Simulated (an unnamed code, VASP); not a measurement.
# KMgF3 in VASP and in the unnamed code

File INCAR:

```
PREC     = Accurate       # precision mode
ENCUT    = 840            # plane-wave cutoff, eV
EDIFF    = 1E-7           # SCF threshold, eV
ISMEAR   = 0              # smearing method
SIGMA    = 0.01           # smearing width, eV
LREAL    = False          # projectors in reciprocal space
LASPH    = True           # aspherical terms in the spheres
NELM     = 120            # most SCF steps
ALGO     = Normal         # electronic algorithm
ISIF     = 3              # what is computed and relaxed
LWAVE    = False          # write WAVECAR
LCHARG   = False          # write CHGCAR
GGA      = RP             # functional
IBRION   = 2              # ionic algorithm
NSW      = 100            # ionic steps
EDIFFG   = -0.02          # ionic threshold
GGA_COMPAT= False        
NELMIN   = 4
```

KPOINTS

```
Automatic mesh
0
Gamma
  6 6 6
```

File POSCAR:

```
KMgF3
1.0
    3.9859000000      0.0000000000      0.0000000000
    0.0000000000      3.9859000000      0.0000000000
    0.0000000000      0.0000000000      3.9859000000
K Mg F
1 1 3
Direct
    0.5000000000      0.5000000000      0.5000000000
    0.0000000000      0.0000000000      0.0000000000
    0.5000000000      0.0000000000      0.0000000000
    0.0000000000      0.5000000000      0.0000000000
    0.0000000000      0.0000000000      0.5000000000
```

Input for the unnamed code:

```yaml
crystal:
  lattice:
    - [3.9859, 0.0, 0.0]
    - [0.0, 3.9859, 0.0]
    - [0.0, 0.0, 3.9859]
  atoms:
    - { symbol: K, position: [0.5, 0.5, 0.5] }
    - { symbol: Mg, position: [0.0, 0.0, 0.0] }
    - { symbol: F, position: [0.5, 0.0, 0.0] }
    - { symbol: F, position: [0.0, 0.5, 0.0] }
    - { symbol: F, position: [0.0, 0.0, 0.5] }
kpoints:
  mp_grid:
    grid: [6, 6, 6]
hamiltonian:
  xc: rpbe
  dispersion: none
scf:
  occupations:
    method: fixed
relax:
  f_tol: 0.02
  max_steps: 100
  cell: {}
```

Alike in both runs: task relaxation of cell and atoms; functional RPBE; k mesh 6 × 6 × 6; no spin polarisation.

|  | VASP | unnamed code |
| --- | --- | --- |
| version | VASP 6.6.1 | unnamed code |
| potentials or method | VASP PAW PBE potentials, release 64 (K_sv, Mg_sv, F), cutoff 840 eV | plane waves, PAW |
| occupations | gaussian, width 0.01 eV | fixed |
| valence electrons in the cell | 40 | 40 |

```csv
,VASP,unnamed code,unnamed code less VASP
relaxed volume (Å³/atom),14.14,14.16,+0.020
relaxed length of the cell vector where the two differ most in proportion (Å),4.135,4.137,+0.0019
```

VASP's potentials were made for PBE, not for RPBE.
